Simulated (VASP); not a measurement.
Set up this calculation in VASP 6.6.1, as the native input.

```
Task                   : single point
Functional             : r2SCAN
Dispersion             : D3(BJ)
Potentials or basis    : VASP PAW PBE potentials, release 64 (Be, C, H)
Cutoff                 : 520 eV
k mesh                 : 3 × 2 × 1
Occupations            : fermi-dirac, width 0.1 eV
Spin                   : no spin polarisation
Dipole correction      : no
Further INCAR settings : LREAL = Auto; ALGO = Normal; EDIFF = 1e-06; NBANDS = 39
```

System: Be18H4C, a slab with vacuum.

```
Be C H
1.0
     4.58000    0.00000    0.00000
     3.43500    5.94960    0.00000
     0.00000    0.00000   14.58843
Be C H
18 1 4
Direct
  0.00000 0.00000 0.06855
  0.50000 0.00000 0.06855
  0.00000 0.33333 0.06855
  0.50000 0.33333 0.06855
  0.00000 0.66667 0.06855
  0.50000 0.66667 0.06855
  0.83001 0.22182 0.19449
  0.33606 0.22340 0.19483
  0.83187 0.55981 0.19493
  0.33431 0.55238 0.19457
  0.83782 0.88639 0.19468
  0.32881 0.89241 0.19476
  0.99863 0.00133 0.32112
  0.50146 0.99844 0.32086
  0.00002 0.33316 0.32093
  0.49989 0.33380 0.32070
  0.00174 0.66546 0.32080
  0.49792 0.66820 0.32093
  0.00036 0.50894 0.57405
  0.22476 0.36093 0.54852
  0.99566 0.65948 0.54873
  0.77714 0.50667 0.55008
  0.00386 0.50862 0.64862
```

These files were run (other wordings do the same):

POSCAR

```
Be18H4C
1.0
    4.5800000000      0.0000000000      0.0000000000
    3.4350000000      5.9495950000      0.0000000000
    0.0000000000      0.0000000000     14.5884300000
Be C H
18 1 4
Direct
    0.0000000000      0.0000000000      0.0685475000
    0.5000000000      0.0000000000      0.0685475000
    0.0000000000      0.3333333000      0.0685475000
    0.5000000000      0.3333333000      0.0685475000
    0.0000000000      0.6666667000      0.0685475000
    0.5000000000      0.6666667000      0.0685475000
   -0.1699913531      0.2218189648      0.1944914141
    0.3360637386      0.2234026777      0.1948250680
   -0.1681300169      0.5598141476      0.1949309984
    0.3343081545      0.5523811232      0.1945712423
   -0.1621813382      0.8863889152      0.1946750970
    0.3288114322      0.8924106250      0.1947636272
   -0.0013655789      0.0013328298      0.3211205161
    0.5014642506     -0.0015588236      0.3208604618
    0.0000187158      0.3331558476      0.3209275939
    0.4998893216      0.3337998224      0.3206981438
    0.0017408216      0.6654615181      0.3207986049
    0.4979193112      0.6681960192      0.3209287555
    0.0003629594      0.5089384284      0.5740452273
    0.2247610110      0.3609265678      0.5485218138
   -0.0043386408      0.6594750250      0.5487274189
   -0.2228621803      0.5066693621      0.5500771128
    0.0038606177      0.5086185130      0.6486154148
```

INCAR.step1

```
PREC = Accurate
ENCUT = 520
ISMEAR = -1
SIGMA = 0.1
LREAL = Auto
LASPH = T
NELM = 100
NBANDS = 39
GGA = PE
ALGO = Normal
EDIFF = 1E-4
LWAVE = T
LCHARG = F
```

INCAR.step2

```
PREC = Accurate
ENCUT = 520
EDIFF = 1E-6
ISMEAR = -1
SIGMA = 0.1
LREAL = Auto
LASPH = T
NELM = 100
ALGO = Normal
ISIF = 2
LWAVE = F
LCHARG = F
METAGGA = R2SCAN
LMIXTAU = T
IVDW = 12
VDW_S6 = 1.0
VDW_S8 = 0.78981345
VDW_A1 = 0.49484001
VDW_A2 = 5.73083694
NBANDS = 39
ISTART = 1
```

KPOINTS

```
regular mesh
0
Gamma
  3 2 1
```

Potentials or basis: VASP PAW PBE potentials, release 64 (Be, C, H).

Run with:

```bash
$ cat potpaw_PBE.64/Be/POTCAR potpaw_PBE.64/C/POTCAR potpaw_PBE.64/H/POTCAR > POTCAR
$ cp INCAR.step1 INCAR
$ mpirun -np 1 vasp_std > vasp.out
$ cp INCAR.step2 INCAR
$ mpirun -np 1 vasp_std > vasp.out
```

Results of the run:

```yaml
Largest_force: 0.063 eV/Å
Band_gap_on_the_k_mesh: zero (bands 22 and 23 overlap by 0.05 eV)
Dispersion_energy_per_atom: -0.077 eV
```

Caveat: the k points lie up to 0.53 Å⁻¹ apart; there is no dipole correction, which matters where the two faces differ; the PAW data sets were made with another functional, which shifts forces and pressure a little.

Wall time 15 min on 1 thread of Intel Xeon 8259CL (shared host), peak memory 0.56 GiB.
